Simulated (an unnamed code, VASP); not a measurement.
**Two plane-wave programs on Ta2C**

```
Ta C
1.0
     1.54963    0.89468    5.01371
    -1.54963    0.89468    5.01371
     0.00000   -1.78936    5.01371
Ta C
2 1
Direct
  0.74937 0.74937 0.74937
  0.25063 0.25063 0.25063
  0.00000 0.00000 0.00000
```

Alike in both runs: functional r2SCAN; k mesh 6 × 6 × 6; occupations gaussian, width 0.1 eV; no spin polarisation.

The unnamed code relaxed the structure, and its values are those at the end. VASP's run is a single point on that final structure, the one shown.

|  | VASP | unnamed code |
| --- | --- | --- |
| version | VASP 6.6.1 | unnamed code |
| potentials or method | VASP PAW PBE potentials, release 64 (Ta_pv, C) | scalar-relativistic, plane waves, PAW |
| plane-wave cutoff (eV) | 520 | 500 |
| valence electrons in the cell | 26 | 30 |

```tsv
	VASP	unnamed code	unnamed code less VASP
gap on the k mesh at the Fermi level (eV)	none	none	-
pressure (GPa)	0.9	0.0	-0.89
rms of the force components (eV/Å)	0.016	0.001	-0.0150
```

VASP's potentials were made for PBE, not for r2SCAN. A gap of «none» marks a metal or a gap that the smearing closes. VASP's potentials hold 26 valence electrons a cell and the unnamed code's 30, so a difference there can come from the potentials and not from the codes.

The k mesh is coarse, so the values compare programs but aren't converged. Neither program's run includes spin-orbit coupling.

Run times:

- unnamed code: 33 s of wall time on 1 thread of an Arm Neoverse V1, started by `dft run input.yaml --threads 1 --pin off --max-ram 3072MiB --backend cpu --events-out ev --progress --plain --runs-dir out`.

Each time is that of a single run on a shared host, so it is rough. The unnamed code's time covers its whole relaxation, of 7 steps. The unnamed code was a development build.
